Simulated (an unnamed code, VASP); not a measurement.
One calculation of B, two programs

```xyz
8
Lattice="2.8999 0.0000 0.0000 -1.3390 2.6840 0.0000 -0.4129 -1.2204 6.7585" Properties=species:S:1:pos:R:3 pbc="T T T"
B    -0.3426   -0.3446    5.3718
B    -0.0462    0.9249    2.0039
B     2.1520    0.3893    0.3458
B     1.3676    1.2763    3.0957
B    -1.0040    1.0743    6.4126
B    -0.2196    0.1873    3.6628
B     1.1942    0.5387    4.7546
B     1.4907    1.8082    1.3867
```

Change from the starting cell: the structure that the rattled graphite type (P6_3/mmc, No. 194) fell into.

Alike in both runs: task relaxation of cell and atoms; functional PBE; k mesh 14 × 14 × 6; occupations gaussian, width 0.1 eV; no spin polarisation.

|  | VASP | unnamed code |
| --- | --- | --- |
| version | VASP 6.6.1 | unnamed code |
| potentials or method | VASP PAW PBE potentials, release 64 (B) | scalar-relativistic, plane waves, PAW |
| plane-wave cutoff (eV) | 600 | 420 |
| valence electrons in the cell | 24 | 24 |

```tsv
	VASP	unnamed code	unnamed code less VASP
gap on the k mesh at the Fermi level, each at its own relaxed structure (eV)	none	none	-
relaxed volume (Å³/atom)	6.58	6.58	+0.001
relaxed length of the cell vector where the two differ most in proportion (Å)	6.890	6.892	+0.0021
```

A gap of «none» marks a metal or a gap that the smearing closes.
